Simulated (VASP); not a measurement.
Wanted: the native input for a VASP 6.6.1 run.

```
Task                   : dielectric tensor
Functional             : PBE
Potentials or basis    : VASP PAW PBE potentials, release 64 (Si)
Cutoff                 : 400 eV
k mesh                 : 5 × 5 × 5
Occupations            : gaussian, width 0.01 eV
Spin                   : no spin polarisation
Dipole correction      : no
Further INCAR settings : ALGO = Normal; EDIFF = 1e-08
```

The structure of Si lies in POSCAR:

```
Si
1.0
    0.0000000000      2.7135600000      2.7135600000
    2.7135600000      0.0000000000      2.7135600000
    2.7135600000      2.7135600000      0.0000000000
Si
2
Direct
    0.7500000000      0.7500000000      0.7500000000
    0.5000000000      0.5000000000      0.5000000000
```

One way to write it, as run:

INCAR

```
SYSTEM = Si
  ALGO = Normal
  EDIFF = 1E-8
  ENCUT = 400
  GGA = PE
  GGA_COMPAT = .False.
  ISIF = 2
  ISMEAR = 0
  LASPH = .True.
  LCHARG = .False.
  LEPSILON = .True.
  LREAL = .False.
  LWAVE = .False.
  NELM = 120
  PREC = Accurate
  SIGMA = 0.01
```

KPOINTS

```
k-points
0
Gamma
  5 5 5
  0 0 0
```

Potentials or basis: VASP PAW PBE potentials, release 64 (Si).

Command:

```console
$ cat potpaw_PBE.64/Si/POTCAR > POTCAR
$ mpirun -np 1 vasp_std > vasp.out
```

It gave:

| Item | Value |
| --- | --- |
| Band gap on the k mesh | 0.57 eV (least direct gap 2.56 eV) |
| Electronic dielectric tensor (diagonal) | 18.74 |
| Born charges (mean of the diagonal) | Si +0.00 e |

Caveat: the gap is small at this level, which inflates the dielectric constant; an odd mesh through Γ misses points on the zone boundary, where band edges can lie.

It took 28 s on 1 thread of Intel Xeon 8481C, with other jobs on the host, peak memory 0.15 GiB.
